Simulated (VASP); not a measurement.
Ga3Te2O, 6 atoms in the cell. Symmetry: Pmmm, No. 47, orthorhombic system. Conventional cell: a = 4.824 Å, b = 5.566 Å, c = 5.829 Å, α = 90.00°, β = 90.00°, γ = 90.00°. Within 3.2 Å of Ga (site symmetry 2mm) lie 2 Ga at 2.38 to 2.44 Å and 4 Te at 3.04 to 3.16 Å and 2 O at 3.15 Å. Ga (site symmetry mmm) has 4 Te at 2.78 to 2.91 Å and 4 O at 3.68 Å within 3.7 Å. Within 3.2 Å of Te (site symmetry mmm) lie 2 O at 2.41 Å and 6 Ga at 2.78 to 3.16 Å. Within 3.8 Å of Te (site symmetry mmm) lie 6 Ga at 2.91 to 3.04 Å. Within 3.2 Å of O (site symmetry mmm) lie 2 Te at 2.41 Å and 4 Ga at 3.15 Å. The cell was generated, and may not be a known phase.

| Property | Result |
| --- | --- |
| Program | VASP 6.6.1 |
| Task | single point |
| Functional | PBE |
| Potentials or basis | VASP PAW PBE potentials, release 64 (Ga_d, Te, O) |
| Cutoff | 520 eV |
| k mesh | 4 × 4 × 4 |
| Occupations | gaussian, width 0.1 eV |
| Spin | no spin polarisation |
| Dipole correction | no |
| Further INCAR settings | ALGO = Normal; EDIFF = 1e-06; NBANDS = 38 |

Potentials or basis: VASP PAW PBE potentials, release 64 (Ga_d, Te, O).

The run is started by

```sh
$ cat potpaw_PBE.64/Ga_d/POTCAR potpaw_PBE.64/Te/POTCAR potpaw_PBE.64/O/POTCAR > POTCAR
$ mpirun -np 1 vasp_std > vasp.out
```

Hardware: 1 thread of Intel(R) Xeon(R) Platinum 8259CL CPU @ 2.50GHz (Skylake/Cascade Lake), with other jobs on the host.

Estimate the wall time of this run.

Wall time 3 min on 1 thread of Intel(R) Xeon(R) Platinum 8259CL CPU @ 2.50GHz (Skylake/Cascade Lake), with other jobs on the host, peak memory 0.33 GiB. Counts: scf iterations 16, k points 27.
